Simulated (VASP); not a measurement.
# C (Fmmm) in VASP: further runs

C is run at these levels: PBE+D3(BJ); tasks: single point.

Everything below comes from runs of VASP 6.6.1. Logs are shortened: lines on timing, memory, paths and dates and some standing lists are left out, and cuts for length are marked.

**1. The cell of the first run**

It takes space group Fmmm (No. 69, orthorhombic). Conventional cell: a = 2.498 Å, b = 4.324 Å, c = 6.885 Å, α = 90.00°, β = 90.00°, γ = 90.00°. Within 1.7 Å of C (site symmetry m2m) lie 3 C at 1.29 to 1.52 Å.

**2. Single point, PBE+D3(BJ) (atoms shifted along a free coordinate)**

Input file INCAR:

```
SYSTEM = C
PREC = Accurate
ENCUT = 520
EDIFF = 1E-6
ISMEAR = 0
SIGMA = 0.03
LREAL = .FALSE.
LASPH = .TRUE.
NELM = 100
ALGO = Normal
ISIF = 2
LWAVE = .FALSE.
LCHARG = .FALSE.
GGA = PE
IVDW = 12
NBANDS = 11
```

Input file KPOINTS:

```
Automatic mesh
0
G
  16 16 16
  0 0 0
```

Input file POSCAR:

```
C
1.0
    0.0000000000      2.1621849493      3.4425960629
    1.2490042705      0.0000000000      3.4425960629
    1.2490042705      2.1621849493      0.0000000000
C
2
Direct
    0.1491248011      0.8508751989      0.1491248011
    0.8508751989      0.1491248011      0.8508751989
```

Potentials or basis: VASP PAW PBE potentials, release 64 (C).

Run with:

```bash
$ cat potpaw_PBE.64/C/POTCAR > POTCAR
$ mpirun -np 1 vasp_std > vasp.out
```

OUTCAR:

```text
SYSTEM = C
   PREC = Accurate
   ENCUT = 520
   EDIFF = 1E-6
   ISMEAR = 0
   LREAL = .FALSE.
   LASPH = .TRUE.
   NELM = 100
   ISIF = 2
   GGA = PE
   IVDW = 12
 IVDW          = 12

 ion  position               nearest neighbor table
   1  0.149  0.851  0.149-   2 1.29   2 1.52   2 1.52
   2  0.851  0.149  0.851-   1 1.29   1 1.52   1 1.52

  LATTYP: Found a face centered orthorhombic cell.
 ALAT       =     2.4980085410
 B/A-ratio  =     1.7311269468
 C/A-ratio  =     2.7562724518

  Lattice vectors:

 A1 = (   0.0000000000,   2.1621849493,   3.4425960629)
 A2 = (   1.2490042705,   0.0000000000,   3.4425960629)
 A3 = (   1.2490042705,   2.1621849493,   0.0000000000)

Analysis of symmetry for initial positions (statically):
=====================================================================
 Subroutine PRICEL returns:
 Original cell was already a primitive cell.

 Routine SETGRP: Setting up the symmetry group for a
 face centered orthorhombic supercell.

 Subroutine GETGRP returns: Found  8 space group operations
 (whereof  8 operations were pure point group operations)
 out of a pool of  8 trial point group operations.

The static configuration has the point symmetry D_2h.

Analysis of symmetry for dynamics (positions and initial velocities):
=====================================================================
 Subroutine PRICEL returns:
 Original cell was already a primitive cell.

 Routine SETGRP: Setting up the symmetry group for a
 face centered orthorhombic supercell.

 Subroutine GETGRP returns: Found  8 space group operations
 (whereof  8 operations were pure point group operations)
 out of a pool of  8 trial point group operations.

The dynamic configuration has the point symmetry D_2h.

 Subroutine INISYM returns: Found  8 space group operations
 (whereof  8 operations are pure point group operations),
 and found     1 'primitive' translations

----------------------------------------------------------------------------------------

                                     Primitive cell

  volume of cell :      18.5940

  direct lattice vectors                    reciprocal lattice vectors
     0.000000000  2.162184949  3.442596063    -0.400318887  0.231247563  0.145239230
     1.249004270  0.000000000  3.442596063     0.400318887 -0.231247563  0.145239230
     1.249004270  2.162184949  0.000000000     0.400318887  0.231247563 -0.145239230

  length of vectors
[... 90 lines left out ...]
   POTIM  = 0.5000    time-step for ionic-motion
   TEBEG  =    0.0;   TEEND  =   0.0 temperature during run
   PSTRESS=    0.0 pullay stress
   NELECT =       8.0000    total number of electrons
   NUPDOWN=      -1.0000    fix difference up-down
   EMIN   =  10.00;   EMAX   =-10.00  energy-range for DOS
   EFERMI =   0.00;   METHOD = LEGACY
   ISMEAR =     0;   SIGMA  =   0.03  broadening in eV -4-tet -1-fermi 0-gaus
   EFERMI_NEDOS =   21; number of points for ismear=-14 and -15
   IALGO  =     38    algorithm
   IMIX   =      4    mixing-type and parameters
     AMIX     =   0.40;   BMIX     =  1.00
     AMIX_MAG =   1.60;   BMIX_MAG =  1.00
  volume/ion in A,a.u.               =       9.30        62.74
  Fermi-wavevector in a.u.,A,eV,Ry     =   1.235892  2.335497 20.781937  1.527429
  Thomas-Fermi vector in A             =   2.370523
   LORBIT       =      0    0 simple, 1 ext, 2 COOP (PROOUT), +10 PAW based schemes
   GGA     = PE    functional components
   LHFCALC =     F    Hartree Fock is set to
   AEXX    =    0.0000 exact exchange contribution
   IVDW    =    12    specifies the selected vdW correction
   LEPSILON=     F    determine dielectric tensor
   LRPA    =     F    only Hartree local field effects (RPA)
 non-spin polarized calculation
 Gauss-broadening in eV      SIGMA  =   0.03
  energy-cutoff  :      520.00
  volume of cell :       18.59
 maximum number of plane-waves:       516
   NGX = 15   NGY = 13   NGZ =  9

 number of electron       8.0000000 magnetization

 Free energy of the ion-electron system (eV)
  ---------------------------------------------------
  ext. energy  EPLUGINS =         0.00000000
  ---------------------------------------------------
  free energy    TOTEN  =       -17.78175040 eV

  energy without entropy =      -17.78172603  energy(sigma->0) =      -17.78173822

 E-fermi :   3.8404     XC(G=0): -10.0471

 val. band max:        3.8344216353   @ k =   0.5000   0.0000   0.5000
 cond. band min:       3.8756773837   @ k =  -0.3750   0.0000   0.3750
 fundamental gap:      0.0412557484
 Fermi energy:         3.8404006659

 k-point     1 :       0.0000    0.0000    0.0000
  band No.  band energies     occupation
      1     -15.1424      2.00000
      2      -2.2810      2.00000
      3      -0.7982      2.00000
      4       3.4911      2.00000
      5       8.4668      0.00000
      6       9.5287      0.00000
      7      14.2890      0.00000
      8      15.3842      0.00000
      9      16.7996      0.00000
     10      26.2550      0.00000
     11      27.9445      0.00000
[... 309 lines left out ...]
 k-point    24 :      -0.0625    0.0625    0.0000
  band No.  band energies     occupation
      1     -14.7825      2.00000
      2      -1.8912      2.00000
      3      -1.4721      2.00000
      4       1.9608      2.00000
      5       8.8684      0.00000
      6      10.0847      0.00000
      7      14.2437      0.00000
      8      15.7794      0.00000
      9      17.2208      0.00000
     10      25.5530      0.00000
     11      27.4654      0.00000

 [... further k-points ...]

------------------------ aborting loop because EDIFF is reached ----------------------------------------

 Edisp (eV)   -0.30141

 E8    (eV) :    -0.0851

  FORCE on cell =-STRESS in cart. coord.  units (eV):
  Direction    XX          YY          ZZ          XY          YZ          ZX
  --------------------------------------------------------------------------------------
  -------------------------------------------------------------------------------------
  Total      -1.60231     1.97347    -0.09261    -0.00000     0.00000     0.00000
  in kB    -138.06529   170.04684    -7.97976    -0.00000     0.00000     0.00000
  external pressure =        8.00 kB  Pullay stress =        0.00 kB

 VOLUME and BASIS-vectors are now :
 -----------------------------------------------------------------------------
  energy-cutoff  :      520.00
  volume of cell :       18.59
      direct lattice vectors                 reciprocal lattice vectors
     0.000000000  2.162184949  3.442596063    -0.400318887  0.231247563  0.145239230
     1.249004270  0.000000000  3.442596063     0.400318887 -0.231247563  0.145239230
     1.249004270  2.162184949  0.000000000     0.400318887  0.231247563 -0.145239230

 POSITION                                       TOTAL-FORCE (eV/Angst)
 -----------------------------------------------------------------------------------
      1.24900      0.64487      3.44260         0.000000      8.695072      0.000000
      1.24900      3.67950      3.44260         0.000000     -8.695072      0.000000
 -----------------------------------------------------------------------------------
    total drift:                                0.000000      0.000000      0.000000

  FREE ENERGIE OF THE ION-ELECTRON SYSTEM (eV)
  ---------------------------------------------------
  free  energy   TOTEN  =       -18.0831643321 eV

  energy  without entropy=      -18.0831399655  energy(sigma->0) =      -18.08315215
```

stdout:

```text
POSCAR found type information on POSCAR C
 POSCAR found :  1 types and       2 ions
 scaLAPACK will be used
 LDA part: xc-table for (Slater+PW92), standard interpolation
 POSCAR, INCAR and KPOINTS ok, starting setup
 FFT: planning ... GRIDC
 FFT: planning ... GRID_SOFT
 FFT: planning ... GRID
 WAVECAR not read
 entering main loop
```

Run time: 61 s. Hardware: 1 thread of Intel Xeon 6975P-C (Granite Rapids), shared host; peak memory 0.23 GiB.

What came out:

```
Free energy                : -18.0832 eV
Pressure                   : 0.8 GPa
Largest force              : 8.695 eV/Å
Band gap on the k mesh     : zero (bands 4 and 5 overlap by 0.50 eV)
Dispersion energy per atom : -0.151 eV
```

Forces on the atoms (eV/Å):
```
C    0.000  8.695  0.000
C    0.000 -8.695  0.000
```

Levels at points of the mesh, in eV from the Fermi level:
```
           k point  band 1  band 2  band 3  band 4  band 5  band 6  band 7  band 8
(0.00, 0.00, 0.00)  -18.98   -6.12   -4.64   -0.35    4.63    5.69   10.45   11.54
(0.50, 0.00, 0.00)  -14.28  -11.96   -6.10   -2.52    2.93    6.40   12.51   13.83
(0.50, 0.50, 0.00)  -18.74   -7.84   -4.61   -0.39    5.62   10.28   10.33   11.61
(0.50, 0.00, 0.50)  -14.02  -13.16   -5.08   -0.01    0.93    8.06   10.98   11.69
(0.00, 0.50, 0.50)  -13.89  -12.96   -5.13   -1.43   -0.20    7.72   14.07   17.60
```

Caveat: the cell differs from its parent crystal (atoms shifted along a free coordinate); the stress differs along the axes, from -14 to 17 GPa; forces of over 1 eV/Å act on the atoms, so gaps and moduli don't describe the material at rest.

**3. Single point, PBE+D3(BJ) (atoms shifted along a free coordinate)**

Input file INCAR:

```
SYSTEM = C
ALGO     = Normal         ! electronic algorithm
EDIFF    = 1E-6           ! SCF threshold, eV
ENCUT    = 520            ! plane-wave cutoff, eV
GGA      = PE             ! functional
ISIF     = 2              ! what is computed and relaxed
ISMEAR   = 0              ! smearing method
IVDW     = 12             ! dispersion correction
LASPH    = .True.         ! aspherical terms in the spheres
LCHARG   = .False.        ! write CHGCAR
LREAL    = .False.        ! projectors in reciprocal space
LWAVE    = .False.        ! write WAVECAR
NBANDS   = 11             ! bands
NELM     = 100            ! most SCF steps
PREC     = Accurate       ! precision mode
SIGMA    = 0.03           ! smearing width, eV
```

Input file KPOINTS:

```
k-points
0
Gamma
  16 16 16
  0 0 0
```

Input file POSCAR:

```
C
1.0
    0.0000000000      2.1621849493      3.4425960629
    1.2490042705      0.0000000000      3.4425960629
    1.2490042705      2.1621849493      0.0000000000
C
2
Direct
    0.1930543001      0.8069456999      0.1930543001
    0.8069456999      0.1930543001      0.8069456999
```

Potentials or basis: VASP PAW PBE potentials, release 64 (C).

Run with:

```bash
$ cat potpaw_PBE.64/C/POTCAR > POTCAR
$ mpirun -np 1 vasp_std > vasp.out
```

OUTCAR:

```text
SYSTEM = C
   EDIFF = 1E-6
   ENCUT = 520
   GGA = PE
   ISIF = 2
   ISMEAR = 0
   IVDW = 12
   LASPH = .True.
   LREAL = .False.
   NELM = 100
   PREC = Accurate
 IVDW          = 12

 ion  position               nearest neighbor table
   1  0.193  0.807  0.193-   2 1.34   2 1.34   2 1.67
   2  0.807  0.193  0.807-   1 1.34   1 1.34   1 1.67

  LATTYP: Found a face centered orthorhombic cell.
 ALAT       =     2.4980085410
 B/A-ratio  =     1.7311269468
 C/A-ratio  =     2.7562724518

  Lattice vectors:

 A1 = (   0.0000000000,   2.1621849493,   3.4425960629)
 A2 = (   1.2490042705,   0.0000000000,   3.4425960629)
 A3 = (   1.2490042705,   2.1621849493,   0.0000000000)

Analysis of symmetry for initial positions (statically):
=====================================================================
 Subroutine PRICEL returns:
 Original cell was already a primitive cell.

 Routine SETGRP: Setting up the symmetry group for a
 face centered orthorhombic supercell.

 Subroutine GETGRP returns: Found  8 space group operations
 (whereof  8 operations were pure point group operations)
 out of a pool of  8 trial point group operations.

The static configuration has the point symmetry D_2h.
[... 173 lines left out ...]
      4       4.8229      0.00000
      5       8.1474      0.00000
      6       8.5088      0.00000
      7      15.3726      0.00000
      8      16.1254      0.00000
      9      16.7918      0.00000
     10      25.6069      0.00000
     11      28.4271      0.00000
[... 309 lines left out ...]
 k-point    24 :      -0.0625    0.0625    0.0000
  band No.  band energies     occupation
      1     -14.8435      2.00000
      2      -2.6986      2.00000
      3      -1.9298      2.00000
      4       3.3682      2.00000
      5       8.7684      0.00000
      6       9.2689      0.00000
      7      13.9036      0.00000
      8      16.6483      0.00000
      9      17.6353      0.00000
     10      26.8961      0.00000
     11      26.9297      0.00000

 [... further k-points ...]

------------------------ aborting loop because EDIFF is reached ----------------------------------------

 Edisp (eV)   -0.30351

 E8    (eV) :    -0.0857

  FORCE on cell =-STRESS in cart. coord.  units (eV):
  Direction    XX          YY          ZZ          XY          YZ          ZX
  --------------------------------------------------------------------------------------
  -------------------------------------------------------------------------------------
  Total       2.48849    -0.63549    -0.06966    -0.00000     0.00000     0.00000
  in kB     214.42447   -54.75797    -6.00272    -0.00000     0.00000     0.00000
  external pressure =       51.22 kB  Pullay stress =        0.00 kB

 VOLUME and BASIS-vectors are now :
 -----------------------------------------------------------------------------
  energy-cutoff  :      520.00
  volume of cell :       18.59
      direct lattice vectors                 reciprocal lattice vectors
     0.000000000  2.162184949  3.442596063    -0.400318887  0.231247563  0.145239230
     1.249004270  0.000000000  3.442596063     0.400318887 -0.231247563  0.145239230
     1.249004270  2.162184949  0.000000000     0.400318887  0.231247563 -0.145239230

 POSITION                                       TOTAL-FORCE (eV/Angst)
 -----------------------------------------------------------------------------------
      1.24900      0.83484      3.44260         0.000000     -7.483305      0.000000
      1.24900      3.48953      3.44260         0.000000      7.483305      0.000000
 -----------------------------------------------------------------------------------
    total drift:                                0.000000      0.000000      0.000000

  FREE ENERGIE OF THE ION-ELECTRON SYSTEM (eV)
  ---------------------------------------------------
  free  energy   TOTEN  =       -17.6880404089 eV

  energy  without entropy=      -17.6878324673  energy(sigma->0) =      -17.68793644
```

OSZICAR:

```text
N       E                     dE             d eps       ncg     rms          rms(c)
DAV:   1     0.283686097680E+01    0.28369E+01   -0.42127E+03 13878   0.651E+02
DAV:   2    -0.181291019926E+02   -0.20966E+02   -0.20288E+02 18319   0.123E+02
DAV:   3    -0.186090560134E+02   -0.47995E+00   -0.47912E+00 16950   0.152E+01
DAV:   4    -0.186110182324E+02   -0.19622E-02   -0.19620E-02 15935   0.119E+00
DAV:   5    -0.186110275113E+02   -0.92789E-05   -0.92787E-05 17278   0.739E-02    0.647E+00
DAV:   6    -0.176669350440E+02    0.94409E+00   -0.80733E-01 15686   0.540E+00    0.371E+00
DAV:   7    -0.173804697759E+02    0.28647E+00   -0.85783E-01 16154   0.566E+00    0.107E+00
DAV:   8    -0.173848124098E+02   -0.43426E-02   -0.25503E-02 15118   0.102E+00    0.141E-01
DAV:   9    -0.173844371933E+02    0.37522E-03   -0.91012E-04 16351   0.195E-01    0.654E-02
DAV:  10    -0.173845227121E+02   -0.85519E-04   -0.16119E-04 15336   0.906E-02    0.396E-02
DAV:  11    -0.173845255142E+02   -0.28021E-05   -0.10842E-05 16492   0.208E-02    0.607E-03
DAV:  12    -0.173845257719E+02   -0.25774E-06   -0.65661E-07 15210   0.637E-03
   1 F= -.17688040E+02 E0= -.17687936E+02  d E =-.207942E-03
```

stdout:

```text
POSCAR found type information on POSCAR C
 POSCAR found :  1 types and       2 ions
 scaLAPACK will be used
 LDA part: xc-table for (Slater+PW92), standard interpolation
 POSCAR, INCAR and KPOINTS ok, starting setup
 FFT: planning ... GRIDC
 FFT: planning ... GRID_SOFT
 FFT: planning ... GRID
 WAVECAR not read
 entering main loop
```

It took 61 s on 1 thread of Intel Xeon 6975P-C (Granite Rapids), shared host; peak memory 0.23 GiB.

What came out:

* Free energy: -17.6880 eV
* Pressure: 5.1 GPa
* Largest force: 7.483 eV/Å
* Band gap on the k mesh: zero (bands 4 and 5 overlap by 0.80 eV)
* Dispersion energy per atom: -0.152 eV

Forces on the atoms (eV/Å):
```
C    0.000 -7.483  0.000
C    0.000  7.483  0.000
```

Caveat: the cell differs from its parent crystal (atoms shifted along a free coordinate); the stress differs along the axes, from -5 to 21 GPa; forces of over 1 eV/Å act on the atoms, so gaps and moduli don't describe the material at rest.

**4. Single point, PBE+D3(BJ) (atoms shifted along a free coordinate)**

Input file INCAR:

```
ALGO = Normal ; EDIFF = 1E-6
ENCUT = 520 ; GGA = PE
ISIF = 2 ; ISMEAR = 0
IVDW = 12 ; LASPH = T
LCHARG = T ; LELF = T
LREAL = F ; LVHAR = T
LWAVE = F ; NBANDS = 11
NELM = 100 ; PREC = Accurate
SIGMA = 0.03
```

Input file KPOINTS:

```
k-points
0
Gamma
  16 16 16
```

Input file POSCAR:

```
C
1.0
    0.0000000000      2.1621849493      3.4425960629
    1.2490042705      0.0000000000      3.4425960629
    1.2490042705      2.1621849493      0.0000000000
C
2
Direct
    0.1403389013      0.8596610987      0.1403389013
    0.8596610987      0.1403389013      0.8596610987
```

Run with:

```bash
$ cat potpaw_PBE.64/C/POTCAR > POTCAR
$ mpirun -np 1 vasp_std > vasp.out
```

It took 75 s on 1 thread of Intel Xeon 6975P-C (Granite Rapids), shared host; peak memory 0.23 GiB.

The run converged. Its results:

* Free energy: -17.2163 eV
* Pressure: 16.2 GPa
* Largest force: 14.418 eV/Å
* Band gap on the k mesh: zero (bands 4 and 5 overlap by 1.66 eV)
* Dispersion energy per atom: -0.151 eV

Forces in eV/Å, atoms in the order of the input:
```
C     0.000  14.418   0.000
C     0.000 -14.418   0.000
```

Stress tensor (GPa, compression positive):
```
-8.87  0.00  0.00
 0.00 58.67  0.00
 0.00  0.00 -1.06
```

Levels at points of the mesh, in eV from the Fermi level:
| k point | band 1 | band 2 | band 3 | band 4 | band 5 | band 6 | band 7 | band 8 |
| --- | --- | --- | --- | --- | --- | --- | --- | --- |
| (0.00, 0.00, 0.00) | -19.28 | -6.47 | -5.70 | 0.59 | 4.10 | 4.43 | 10.06 | 11.61 |
| (0.50, 0.00, 0.00) | -14.91 | -11.92 | -6.26 | -3.13 | 3.20 | 5.28 | 12.27 | 13.60 |
| (0.50, 0.50, 0.00) | -19.04 | -8.15 | -5.66 | 0.55 | 4.04 | 9.90 | 9.93 | 11.66 |
| (0.50, 0.00, 0.50) | -14.92 | -13.04 | -5.11 | -0.20 | 0.45 | 8.02 | 10.34 | 11.63 |
| (0.00, 0.50, 0.50) | -14.80 | -12.84 | -5.16 | -1.22 | -1.07 | 7.70 | 13.90 | 16.17 |

Caveat: the cell differs from its parent crystal (atoms shifted along a free coordinate); the stress differs along the axes, from -9 to 59 GPa; forces of over 1 eV/Å act on the atoms, so gaps and moduli don't describe the material at rest.

**5. The runs side by side**

```tsv
cell	gap on the mesh (eV)	pressure (GPa)	largest force (eV/Å)
as given, atomic positions A	none	0.8	8.70
as given, atomic positions B	none	5.1	7.48
as given, atomic positions C	none	16.2	14.42
```

Alike in all rows: task single point; level PBE+D3(BJ); potentials or basis VASP PAW PBE potentials, release 64 (C); no spin polarisation; k mesh 16 × 16 × 16; cutoff (eV) 520; smearing gaussian 0.03 eV.

Caveats: forces of over 1 eV/Å act on the atoms, so gaps and moduli don't describe the material at rest; the stress differs along the axes, from -14 to 17 GPa (at least some runs); the stress differs along the axes, from -5 to 21 GPa (at least some runs); the stress differs along the axes, from -9 to 59 GPa (at least some runs).

Total energies depend on the potentials used, so only differences within one code and one set of settings carry meaning.

The gap in the log of VASP goes by the Fermi energy; the results here count the filled bands.